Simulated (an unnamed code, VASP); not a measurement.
One calculation of Ti2Co, two programs

```xyz
6
Lattice="0.0000 3.3650 3.3650 3.3650 0.0000 3.3650 3.3650 3.3650 0.0000" Properties=species:S:1:pos:R:3 pbc="T T T"
Co    5.0475    5.0475    5.0475
Co    3.3650    3.3650    3.3650
Ti    2.5238    0.8413    2.5238
Ti    2.5238    2.5238    0.8413
Ti    0.8413    2.5238    2.5238
Ti    0.8413    0.8413    0.8413
```

Alike in both runs: task single point; functional PBEsol; k mesh 7 × 7 × 7; occupations fermi-dirac, width 0.05 eV; collinear spin.

```csv
,VASP,unnamed code
version,VASP 6.6.1,unnamed code
potentials or method,"VASP PAW PBE potentials, release 64 (Co, Ti_sv)",unnamed-code PAW
plane-wave cutoff (eV),520,420
valence electrons in the cell,66,82
```

```tsv
	VASP	unnamed code	unnamed code less VASP
gap on the k mesh at the Fermi level (eV)	none	none	-
pressure (GPa)	15.8	15.9	+0.01
net moment per atom (μB)	0.15	0.16	+0.001
size of the moment on the site where the two differ most (μB)	0.47	0.49	+0.018
```

VASP's potentials were made for PBE, not for PBEsol. Site moments also hang on the region over which each program counts them. A gap of «none» marks a metal or a gap that the smearing closes. VASP's potentials hold 66 valence electrons a cell and the unnamed code's 82, so a difference there can come from the potentials and not from the codes.

Cost of the runs:

- unnamed code: 20 s of wall time on 1 thread of an Intel Xeon at 2.3 GHz, started by `dft run input.yaml --threads 1 --pin off --max-ram 3584MiB --backend cpu --events-out ev --progress --plain --runs-dir out`.

Each run was timed once on a host shared with other jobs, which can slow it. A run may also have computed things that aren't shown. The unnamed code was a development build. These times show the scale of the cost.
